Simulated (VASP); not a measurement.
# Cd2Ru (P6/mmm) in VASP: single point with r2SCAN

Aim: the single point of Cd2Ru with r2SCAN.

Program: VASP 6.6.1. These are calculated values, not measurements. Logs are shortened: lines on timing, memory, paths and dates and some standing lists are left out, and cuts for length are marked.

**1. The cell of the first run**

The structure is hexagonal, space group P6/mmm (No. 191). Conventional cell: a = 3.933 Å, b = 3.933 Å, c = 4.247 Å, α = 90.00°, β = 90.00°, γ = 120.00°. Cd (site symmetry -6m2) has 3 Cd at 2.27 Å and 6 Ru at 3.11 Å within 3.2 Å. Within 4.3 Å of Ru (site symmetry 6/mmm) lie 12 Cd at 3.11 Å and 8 Ru at 3.93 to 4.25 Å.

**2. Single point, r2SCAN**

File POSCAR:

```
Cd2Ru
1.0
    3.9333167724      0.0000000000      0.0000000000
   -1.9666583862      3.4063522461      0.0000000000
    0.0000000000      0.0000000000      4.2469367144
Cd Ru
2 1
Direct
    0.3333333333      0.6666666667      0.5000000000
    0.6666666667      0.3333333333      0.5000000000
    0.0000000000      0.0000000000      0.0000000000
```

File INCAR.step1:

```
SYSTEM = Cd2Ru
ALGO = Normal
EDIFF = 1E-5
ENCUT = 700
GGA = PE
GGA_COMPAT = .FALSE.
ISMEAR = 0
LASPH = .TRUE.
LCHARG = .FALSE.
LREAL = .FALSE.
LWAVE = .TRUE.
NBANDS = 35
NELM = 120
PREC = Accurate
SIGMA = 0.1
```

File INCAR.step2:

```
SYSTEM = Cd2Ru
ALGO = Normal
EDIFF = 1E-6
ENCUT = 700
GGA_COMPAT = .FALSE.
ISIF = 2
ISMEAR = 0
ISTART = 1
LASPH = .TRUE.
LCHARG = .TRUE.
LELF = .TRUE.
LMIXTAU = .TRUE.
LREAL = .FALSE.
LVHAR = .TRUE.
LWAVE = .FALSE.
METAGGA = R2SCAN
NBANDS = 35
NELM = 120
PREC = Accurate
SIGMA = 0.1
```

File KPOINTS:

```
k-points
0
G
  6 6 4
  0 0 0
```

Potentials or basis: VASP PAW PBE potentials, release 64 (Cd_sv_GW, Ru_sv).

The run is started by

```bash
$ cat potpaw_PBE.64/Cd_sv_GW/POTCAR potpaw_PBE.64/Ru_sv/POTCAR > POTCAR
$ cp INCAR.step1 INCAR
$ mpirun -np 1 vasp_std > vasp.out
$ cp INCAR.step2 INCAR
$ mpirun -np 1 vasp_std > vasp.out
```

OUTCAR:

```text
SYSTEM = Cd2Ru
   EDIFF = 1E-6
   ENCUT = 700
   ISIF = 2
   ISMEAR = 0
   ISTART = 1
   LASPH = .TRUE.
   LREAL = .FALSE.
   METAGGA = R2SCAN
   NELM = 120
   PREC = Accurate

 ion  position               nearest neighbor table
   1  0.333  0.667  0.500-   2 2.27   2 2.27   2 2.27
   2  0.667  0.333  0.500-   1 2.27   1 2.27   1 2.27
   3  0.000  0.000  0.000-

  LATTYP: Found a hexagonal cell.
 ALAT       =     3.9333167724
 C/A-ratio  =     1.0797342193

  Lattice vectors:

 A1 = (   3.9333167724,   0.0000000000,   0.0000000000)
 A2 = (  -1.9666583862,   3.4063522461,   0.0000000000)
 A3 = (   0.0000000000,   0.0000000000,   4.2469367144)

Analysis of symmetry for initial positions (statically):
=====================================================================
 Subroutine PRICEL returns:
 Original cell was already a primitive cell.

 Routine SETGRP: Setting up the symmetry group for a
 hexagonal supercell.

 Subroutine GETGRP returns: Found 24 space group operations
 (whereof 24 operations were pure point group operations)
 out of a pool of 24 trial point group operations.

The static configuration has the point symmetry D_6h.

Analysis of symmetry for dynamics (positions and initial velocities):
=====================================================================
 Subroutine PRICEL returns:
 Original cell was already a primitive cell.

 Routine SETGRP: Setting up the symmetry group for a
 hexagonal supercell.

 Subroutine GETGRP returns: Found 24 space group operations
 (whereof 24 operations were pure point group operations)
 out of a pool of 24 trial point group operations.

The dynamic configuration has the point symmetry D_6h.

 Subroutine INISYM returns: Found 24 space group operations
 (whereof 24 operations are pure point group operations),
 and found     1 'primitive' translations

----------------------------------------------------------------------------------------

                                     Primitive cell

  volume of cell :      56.9016

  direct lattice vectors                    reciprocal lattice vectors
     3.933316772  0.000000000  0.000000000     0.254238359  0.146784585  0.000000000
    -1.966658386  3.406352246  0.000000000     0.000000000  0.293569170  0.000000000
     0.000000000  0.000000000  4.246936714     0.000000000  0.000000000  0.235463834

  length of vectors
     3.933316772  3.933316772  4.246936714     0.293569170  0.293569170  0.235463834

  position of ions in fractional coordinates (direct lattice)
     0.333333333  0.666666667  0.500000000
     0.666666667  0.333333333  0.500000000
     0.000000000  0.000000000  0.000000000

  ion indices of the primitive-cell ions
   primitive index   ion index
                 1           1
                 2           2
                 3           3

----------------------------------------------------------------------------------------

 KPOINTS: k-points

Automatic generation of k-mesh.
 Grid dimensions read from file:
 generate k-points for:    6    6    4

 Generating k-lattice:

  Cartesian coordinates                     Fractional coordinates (reciprocal lattice)
     0.042373060  0.024464097  0.000000000     0.166666667  0.000000000  0.000000000
     0.000000000  0.048928195  0.000000000     0.000000000  0.166666667  0.000000000
     0.000000000  0.000000000  0.058865958     0.000000000  0.000000000  0.250000000

  Length of vectors
     0.048928195  0.048928195  0.058865958

  Shift w.r.t. Gamma in fractional coordinates (k-lattice)
     0.000000000  0.000000000  0.000000000

 Subroutine IBZKPT returns following result:
 ===========================================

 Found     21 irreducible k-points:

 Following reciprocal coordinates:
            Coordinates               Weight
  0.000000  0.000000  0.000000      1.000000
  0.166667  0.000000  0.000000      6.000000
  0.333333  0.000000  0.000000      6.000000
  0.500000  0.000000  0.000000      3.000000
  0.166667  0.166667  0.000000      6.000000
  0.333333  0.166667  0.000000     12.000000
[... 13 lines left out ...]
  0.333333  0.166667  0.500000     12.000000
  0.333333  0.333333  0.500000      2.000000
   k-points           NKPTS =     21   k-points in BZ     NKDIM =     21   number of bands    NBANDS=     35
   number of dos      NEDOS =    301   number of ions     NIONS =      3
   total plane-waves  NPLWV =  51840
   dimension x,y,z NGX =    36 NGY =   36 NGZ =   40
   dimension x,y,z NGXF=    72 NGYF=   72 NGZF=   80
   ions per type =               2   1
   NGX,Y,Z   is equivalent  to a cutoff of  15.22, 15.22, 15.66 a.u.
   NGXF,Y,Z  is equivalent  to a cutoff of  30.43, 30.43, 31.32 a.u.
 SYSTEM =  Cd2Ru
   PREC   = accura    normal or accurate (medium, high low for compatibility)
   ISTART =      1    job   : 0-new  1-cont  2-samecut
   ICHARG =      0    charge: 1-file 2-atom 10-const
   ISPIN  =      1    spin polarized calculation?
   LNONCOLLINEAR =      F non collinear calculations
   LSORBIT =      F    spin-orbit coupling
   LASPH  =      T    aspherical Exc in radial PAW
   ENCUT  =  700.0 eV  51.45 Ry    7.17 a.u.   8.49  8.49  9.16*2*pi/ulx,y,z
   NELM   =    120;   NELMIN=  2; NELMDL=  0     # of ELM steps
   EDIFF  = 0.1E-05   stopping-criterion for ELM
   LREAL  =      F    real-space projection
   EDIFFG = 0.1E-04   stopping-criterion for IOM
   NSW    =      0    number of steps for IOM
   IBRION =     -1    ionic relax: 0-MD 1-quasi-New 2-CG
   NFREE  =      0    steps in history (QN), initial steepest desc. (CG)
   ISIF   =      2    stress and relaxation
   ISYM   =      2    0-nonsym 1-usesym 2-fastsym
   POTIM  = 0.5000    time-step for ionic-motion
   TEBEG  =    0.0;   TEEND  =   0.0 temperature during run
   PSTRESS=    0.0 pullay stress
   NELECT =      56.0000    total number of electrons
   NUPDOWN=      -1.0000    fix difference up-down
   EMIN   =  10.00;   EMAX   =-10.00  energy-range for DOS
   EFERMI =   0.00;   METHOD = LEGACY
   ISMEAR =     0;   SIGMA  =   0.10  broadening in eV -4-tet -1-fermi 0-gaus
   EFERMI_NEDOS =   21; number of points for ismear=-14 and -15
   IALGO  =     38    algorithm
   IMIX   =      4    mixing-type and parameters
     AMIX     =   0.40;   BMIX     =  1.00
     AMIX_MAG =   1.60;   BMIX_MAG =  1.00
  volume/ion in A,a.u.               =      18.97       128.00
  Fermi-wavevector in a.u.,A,eV,Ry     =   1.628406  3.077242 36.078661  2.651707
  Thomas-Fermi vector in A             =   2.721042
   LORBIT       =      0    0 simple, 1 ext, 2 COOP (PROOUT), +10 PAW based schemes
   METAGGA = R2SCAN    functional components
   LHFCALC =     F    Hartree Fock is set to
   AEXX    =    0.0000 exact exchange contribution
   IVDW    =     0    specifies the selected vdW correction
   LEPSILON=     F    determine dielectric tensor
   LRPA    =     F    only Hartree local field effects (RPA)
 non-spin polarized calculation
 Gauss-broadening in eV      SIGMA  =   0.10
  energy-cutoff  :      700.00
  volume of cell :       56.90
 maximum number of plane-waves:      2424
 NGX is ok and might be reduce to    36

 number of electron      55.9999985 magnetization

 Free energy of the ion-electron system (eV)
  ---------------------------------------------------
  ext. energy  EPLUGINS =         0.00000000
  ---------------------------------------------------
  free energy    TOTEN  =       -60.40136529 eV

  energy without entropy =      -60.38749556  energy(sigma->0) =      -60.39443042

 E-fermi :   7.8966     XC(G=0): -12.8397

 val. band max:        7.8613047324   @ k =   0.5000   0.0000   0.5000
 cond. band min:       7.8982198095   @ k =   0.3333   0.3333   0.0000
 fundamental gap:      0.0369150771
 Fermi energy:         7.8965549071

 k-point     1 :       0.0000    0.0000    0.0000
  band No.  band energies     occupation
      1     -98.6760      2.00000
      2     -98.5261      2.00000
      3     -65.9213      2.00000
      4     -59.1329      2.00000
      5     -59.1329      2.00000
      6     -58.6241      2.00000
[... 27 lines left out ...]
     34      15.7325      0.00000
     35      16.3373      0.00000

 k-point     2 :       0.1667    0.0000    0.0000
  band No.  band energies     occupation
      1     -98.6672      2.00000
      2     -98.5350      2.00000
      3     -65.9212      2.00000
      4     -59.1433      2.00000
      5     -59.1058      2.00000
      6     -58.6197      2.00000
[... 27 lines left out ...]
     34      18.5358      0.00000
     35      18.6008      0.00000

 k-point     3 :       0.3333    0.0000    0.0000
  band No.  band energies     occupation
      1     -98.6445      2.00000
      2     -98.5580      2.00000
      3     -65.9210      2.00000
      4     -59.1628      2.00000
      5     -59.0393      2.00000
      6     -58.6872      2.00000
[... 27 lines left out ...]
     34      17.0704      0.00000
     35      18.1476      0.00000

 k-point     4 :       0.5000    0.0000    0.0000
  band No.  band energies     occupation
      1     -98.6263      2.00000
      2     -98.5763      2.00000
      3     -65.9208      2.00000
      4     -59.1721      2.00000
      5     -58.9937      2.00000
      6     -58.7332      2.00000
[... 27 lines left out ...]
     34      14.9793      0.00000
     35      17.1571      0.00000

 k-point     5 :       0.1667    0.1667    0.0000
  band No.  band energies     occupation
      1     -98.6512      2.00000
      2     -98.5512      2.00000
      3     -65.9210      2.00000
      4     -59.1616      2.00000
      5     -59.0526      2.00000
      6     -58.6737      2.00000
[... 524 lines left out ...]
 k-point    19 :       0.1667    0.1667    0.5000
  band No.  band energies     occupation
      1     -98.6511      2.00000
      2     -98.5512      2.00000
      3     -65.9210      2.00000
      4     -59.1616      2.00000
      5     -59.0526      2.00000
      6     -58.6737      2.00000
[... 27 lines left out ...]
     34      17.3521      0.00000
     35      19.5730      0.00000

 k-point    20 :       0.3333    0.1667    0.5000
  band No.  band energies     occupation
      1     -98.6263      2.00000
      2     -98.5763      2.00000
      3     -65.9208      2.00000
      4     -59.1803      2.00000
      5     -58.9720      2.00000
      6     -58.7550      2.00000
[... 27 lines left out ...]
     34      17.7043      0.00000
     35      20.0794      0.00000

 k-point    21 :       0.3333    0.3333    0.5000
  band No.  band energies     occupation
      1     -98.6013      2.00000
      2     -98.6013      2.00000
      3     -65.9207      2.00000
      4     -59.1920      2.00000
      5     -58.8636      2.00000
      6     -58.8636      2.00000
[... 27 lines left out ...]
     34      21.2014      0.00000
     35      21.5293      0.00000

------------------------ aborting loop because EDIFF is reached ----------------------------------------

  FORCE on cell =-STRESS in cart. coord.  units (eV):
  Direction    XX          YY          ZZ          XY          YZ          ZX
  --------------------------------------------------------------------------------------
  -------------------------------------------------------------------------------------
  Total       14.6368625     14.6368625     -7.9635654      0.0000000      0.0000000      0.0000000
  in kB      412.1300732    412.1300732   -224.2300772      0.0000000      0.0000000      0.0000000
  external PRESSURE =     200.0100231 kB  Pullay stress =       0.0000000 kB

 VOLUME and BASIS-vectors are now :
 -----------------------------------------------------------------------------
  energy-cutoff  :      700.00
  volume of cell :       56.90
      direct lattice vectors                 reciprocal lattice vectors
     3.933316772  0.000000000  0.000000000     0.254238359  0.146784585  0.000000000
    -1.966658386  3.406352246  0.000000000     0.000000000  0.293569170  0.000000000
     0.000000000  0.000000000  4.246936714     0.000000000  0.000000000  0.235463834

 POSITION                                       TOTAL-FORCE (eV/Angst)
 -----------------------------------------------------------------------------------
     -0.00000      2.27090      2.12347        -0.000000      0.000000     -0.000000
      1.96666      1.13545      2.12347         0.000000     -0.000000      0.000000
      0.00000      0.00000      0.00000        -0.000000      0.000000      0.000000
 -----------------------------------------------------------------------------------
    total drift:                                0.000000     -0.000000     -0.000000

  FREE ENERGIE OF THE ION-ELECTRON SYSTEM (eV)
  ---------------------------------------------------
  free  energy   TOTEN  =       -60.4013652889 eV

  energy  without entropy=      -60.3874955576  energy(sigma->0) =      -60.39443042
```

Wall time 1.7 min (1 thread of Intel Xeon 6975P-C (Granite Rapids), shared host); peak memory 0.27 GiB.

What came out:

```
Free energy            : -60.4014 eV
Pressure               : 20.0 GPa
Band gap on the k mesh : zero (bands 28 and 29 overlap by 0.76 eV)
```

Levels at points of the mesh, in eV from the Fermi level:
```tsv
k point	band 26	band 27	band 28	band 29	band 30	band 31
(0.00, 0.00, 0.00)	-1.15	-0.54	-0.54	0.40	5.56	7.09
(0.50, 0.00, 0.00)	-1.30	-0.54	-0.09	0.43	1.40	6.10
(0.00, 0.00, 0.50)	-0.73	-0.69	-0.69	-0.63	6.37	6.37
(0.50, 0.00, 0.50)	-1.81	-0.49	-0.30	-0.04	1.69	2.16
```

Caveat: the k points lie up to 0.37 Å⁻¹ apart, too coarse for converged energies and pressures of a metal; the PAW data sets were made with another functional, which shifts forces and pressure a little.

The gap in the log of VASP goes by the Fermi energy; the results here count the filled bands.